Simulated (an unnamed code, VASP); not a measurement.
Two plane-wave programs on Os

File INCAR:

```
ALGO     = Normal         # electronic algorithm
EDIFF    = 1E-7           # SCF threshold, eV
ENCUT    = 520            # plane-wave cutoff, eV
GGA      = CA             # functional
ISIF     = 2              # what is computed and relaxed
ISMEAR   = -1             # smearing method
LASPH    = True           # aspherical terms in the spheres
LCHARG   = False          # write CHGCAR
LREAL    = False          # projectors in reciprocal space
LWAVE    = False          # write WAVECAR
NBANDS   = 15             # bands
NELM     = 100            # most SCF steps
PREC     = Accurate       # precision mode
SIGMA    = 0.3            # smearing width, eV
```

The input KPOINTS:

```
k-points
0
Gamma
  13 13 8
```

Contents of POSCAR:

```
Os
1.0
    2.7175247593      0.0000000000      0.0000000000
   -1.3587623796      2.3534454770      0.0000000000
    0.0000000000      0.0000000000      4.2844606214
Os
2
Direct
    0.3333333333      0.6666666667      0.2500000000
    0.6666666667      0.3333333333      0.7500000000
```

Input for the unnamed code:

```yaml
crystal:
  lattice:
    - [2.7175247593, 0.0, 0.0]
    - [-1.3587623796, 2.353445477, 0.0]
    - [0.0, 0.0, 4.2844606214]
  atoms:
    - { symbol: Os, position: [0.3333333333, 0.6666666667, 0.25] }
    - { symbol: Os, position: [0.6666666667, 0.3333333333, 0.75] }
hamiltonian:
  xc: lda
  pseudopotentials:
    kind: paw
    paw:
      Os: "pseudopotentials/Os.paw"
basis:
  ecutwfc: 420
  fft_grid_basis: typed
kpoints:
  mp_grid: { grid: [13, 13, 8], shift: [0, 0, 0] }
magnetization:
  spin_polarized: false
scf:
  occupations: { method: fermi_dirac, width: 0.3 }
  lower_state_search: "off"
output:
  stress: true
```

Alike in both runs: task single point; functional LDA; k mesh 13 × 13 × 8; occupations fermi-dirac, width 0.3 eV; no spin polarisation.

```csv
,VASP,unnamed code
version,VASP 6.6.1,unnamed code
potentials or method,"VASP PAW LDA potentials, release 64 (Os), cutoff 520 eV","plane waves (420 eV) with PAW, scalar-relativistic"
valence electrons in the cell,16,32
```

|  | VASP | unnamed code | unnamed code less VASP |
| --- | --- | --- | --- |
| pressure (GPa) | 2.7 | 1.6 | -1.06 |
| traceless stress, the component that is largest in VASP (GPa) | 1.02 | 1.11 | +0.084 |

LDA's correlation is that of Perdew and Zunger in VASP and of Perdew and Wang (1992) in the unnamed code. VASP's potentials hold 16 valence electrons a cell and the unnamed code's 32, so a difference there can come from the potentials and not from the codes.

Spin-orbit coupling is off throughout.

How long it took:

- unnamed code: 1.2 s of wall time on 2 threads of an Arm Neoverse V2, started by `dft run input.yaml --threads 2 --pin off --max-ram 5120MiB --backend cpu --events-out ev --progress --plain --runs-dir out`.

Each run was timed once on a shared host, so it is rough. A time includes anything else that the run computed. The unnamed code was a development build.
